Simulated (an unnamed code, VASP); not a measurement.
**Sc: VASP beside the unnamed code**

The input POSCAR:

```
Sc
1.0
    3.3280716152      0.0000000000      0.0000000000
   -1.6640358076      2.8821945644      0.0000000000
    0.0000000000      0.0000000000      5.2121495536
Sc
2
Direct
    0.3333333333      0.6666666667      0.2500000000
    0.6666666667      0.3333333333      0.7500000000
```

File INCAR.step1:

```
  ALGO = Normal
  EDIFF = 1E-4
  ENCUT = 520
  GGA = PE
  ISMEAR = 0
  LASPH = T
  LCHARG = F
  LREAL = F
  LWAVE = T
  NBANDS = 18
  NELM = 60
  PREC = Accurate
  SIGMA = 0.2
```

File INCAR.step2:

```
  ALGO = Normal
  EDIFF = 1E-7
  ENCUT = 520
  ISIF = 2
  ISMEAR = 0
  ISTART = 1
  LASPH = T
  LCHARG = T
  LELF = T
  LMIXTAU = T
  LREAL = F
  LVHAR = T
  LWAVE = F
  METAGGA = R2SCAN
  NBANDS = 18
  NELM = 60
  PREC = Accurate
  SIGMA = 0.2
```

Contents of KPOINTS:

```
k-points
0
Gamma
  11 11 6
```

Input for the unnamed code:

```yaml
crystal:
  lattice:
    - [3.3280716152, 0.0, 0.0]
    - [-1.6640358076, 2.8821945644, 0.0]
    - [0.0, 0.0, 5.2121495536]
  atoms:
    - { symbol: Sc, position: [0.3333333333, 0.6666666667, 0.25] }
    - { symbol: Sc, position: [0.6666666667, 0.3333333333, 0.75] }
hamiltonian:
  xc: r2scan
  pseudopotentials:
    kind: paw
    paw:
      Sc: "pseudopotentials/Sc.paw"
basis:
  ecutwfc: 500
  fft_grid_basis: typed
kpoints:
  mp_grid: { grid: [11, 11, 6], shift: [0, 0, 0] }
magnetization:
  spin_polarized: false
scf:
  occupations: { method: gaussian, width: 0.2 }
  lower_state_search: "off"
output:
  stress: true
```

Alike in both runs: task single point; functional r2SCAN; k mesh 11 × 11 × 6; occupations gaussian, width 0.2 eV; no spin polarisation.

|  | VASP | unnamed code |
| --- | --- | --- |
| version | VASP 6.6.1 | unnamed code |
| potentials or method | VASP PAW PBE potentials, release 64 (Sc_sv) | plane waves (500 eV) with PAW, scalar-relativistic |
| plane-wave cutoff (eV) | 520 | 500 |
| valence electrons in the cell | 22 | 22 |

VASP gave:

* pressure (GPa): 0.1
* traceless stress, the component that is largest in VASP (GPa): -0.08

**Question.** Estimate the unnamed code's values.

**Answer.** Pressure (GPa): -0.1; traceless stress, the component that is largest in VASP (GPa): -0.08.

VASP's potentials were made for PBE, not for r2SCAN. The functional is the same, so the differences come from potentials, cutoffs and numerics.

How long it took:

|  | VASP | unnamed code |
| --- | --- | --- |
| wall time | not given | 2.8 s |
| run on | 1 core | 2 threads |
| processor | Intel Xeon 6975P-C (Granite Rapids) | Arm Neoverse V2 |
| launch command | `mpirun -np 1 vasp_std > vasp.out` | `dft run input.yaml --threads 2 --pin off --max-ram 5120MiB --backend cpu --events-out ev --progress --plain --runs-dir out` |

Each time is that of a single run on a host shared with other jobs, which can slow it. A time includes anything else that the run computed. The unnamed code was a development build. These times show the scale of the cost.
